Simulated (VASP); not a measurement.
Wanted: the native input for a VASP 6.6.1 run.

```yaml
Task: single point
Functional: PBEsol
Potentials_or_basis: VASP PAW PBE potentials, release 64 (Cm, Se)
Cutoff: 520 eV
k_mesh: 10 × 10 × 8
Occupations: gaussian, width 0.05 eV
Spin: collinear spin
Starting_moments: "[7.58, 0.0] μB"
Dipole_correction: no
Further_INCAR_settings: ALGO = Normal; EDIFF = 1e-07; NBANDS = 23
```

The structure of CmSe lies in POSCAR:

```
CmSe
1.0
    3.8578698760      0.0000000000      0.0000000000
   -1.9289349380      3.3410133171      0.0000000000
    0.0000000000      0.0000000000      3.8350221392
Cm Se
1 1
Direct
    0.0000000000      0.0000000000      0.0000000000
    0.6666666667      0.3333333333      0.5000000000
```

The input as run:

INCAR

```
SYSTEM = CmSe
PREC = Accurate
ENCUT = 520
EDIFF = 1E-7
ISMEAR = 0
SIGMA = 0.05
LREAL = .FALSE.
LASPH = .TRUE.
NELM = 150
ALGO = Normal
ISIF = 2
LWAVE = .FALSE.
LCHARG = .FALSE.
ISPIN = 2
MAGMOM = 7.58 0
LORBIT = 11
LMAXMIX = 6
GGA = PS
NBANDS = 23
```

KPOINTS

```
Automatic mesh
0
G
  10 10 8
  0 0 0
```

Potentials or basis: VASP PAW PBE potentials, release 64 (Cm, Se).

Run with:

```bash
$ cat potpaw_PBE.64/Cm/POTCAR potpaw_PBE.64/Se/POTCAR > POTCAR
$ mpirun -np 1 vasp_std > vasp.out
```

Results of the run:

```
Pressure                                              : -0.2 GPa
Net moment                                            : 7.76 μB per cell
Site moments                                          : Cm +7.06; Se -0.03 μB
Valence electrons inside the program's atomic spheres : Cm 16.19; Se 3.92
```

Caveat: the magnetic or orbital state may not be the lowest; the PAW data sets were made with another functional, which shifts forces and pressure a little.

Run time: 4.5 min on 1 thread of Intel(R) Xeon(R) Platinum 8259CL CPU @ 2.50GHz (Skylake/Cascade Lake) (shared host), peak memory 0.3 GiB.
